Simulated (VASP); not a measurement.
Set up this calculation in VASP 6.6.1, as the native input.

| Property | Result |
| --- | --- |
| Task | single point |
| Functional | PBE |
| Dispersion | D3(BJ) |
| Potentials or basis | VASP PAW PBE potentials, release 64 (Pt, S) |
| Cutoff | 400 eV |
| k mesh | 15 × 15 × 1 |
| Occupations | gaussian, width 0.1 eV |
| Spin | no spin polarisation |
| Dipole correction | yes |
| Further INCAR settings | ALGO = Normal; EDIFF = 1e-06; NBANDS = 18; NELMDL = -8 |

The structure of PtS2 lies in POSCAR:

```
PtS2
1.0
    3.3710000000      0.0000000000      0.0000000000
   -1.6855000000      2.9193716362      0.0000000000
    0.0000000000      0.0000000000     32.0000000000
Pt S
1 2
Direct
    0.0000000000      0.0000000000      0.5000000000
    0.3333333333      0.6666666667      0.5423750000
    0.3333333333      0.6666666667      0.4576250000
```

The input as run:

INCAR

```
PREC = Accurate
ENCUT = 400
EDIFF = 1E-6
ISMEAR = 0
SIGMA = 0.1
LREAL = F
LASPH = T
NELM = 120
ALGO = Normal
ISIF = 2
LWAVE = F
LCHARG = T
LDIPOL = T
IDIPOL = 3
DIPOL = 0.5 0.5 0.500
GGA = PE
IVDW = 12
LELF = T
LVHAR = T
LVACPOTAV = T
NBANDS = 18
GGA_COMPAT = F
NELMDL = -8
```

KPOINTS

```
Automatic mesh
0
Gamma
  15 15 1
```

Potentials or basis: VASP PAW PBE potentials, release 64 (Pt, S).

Command:

```console
$ cat potpaw_PBE.64/Pt/POTCAR potpaw_PBE.64/S/POTCAR > POTCAR
$ mpirun -np 1 vasp_std > vasp.out
```

Results of the run:

The largest force is 1.239 eV/Å and the band gap on the k mesh is zero (bands 11 and 12 overlap by 0.69 eV). The dispersion energy per atom is -0.298 eV.

Caveat: spin-orbit coupling is left out, which moves the levels of the heavy elements.

It took 2.2 min on 1 thread of Intel Xeon 8481C, with other jobs on the host, peak memory 0.39 GiB.
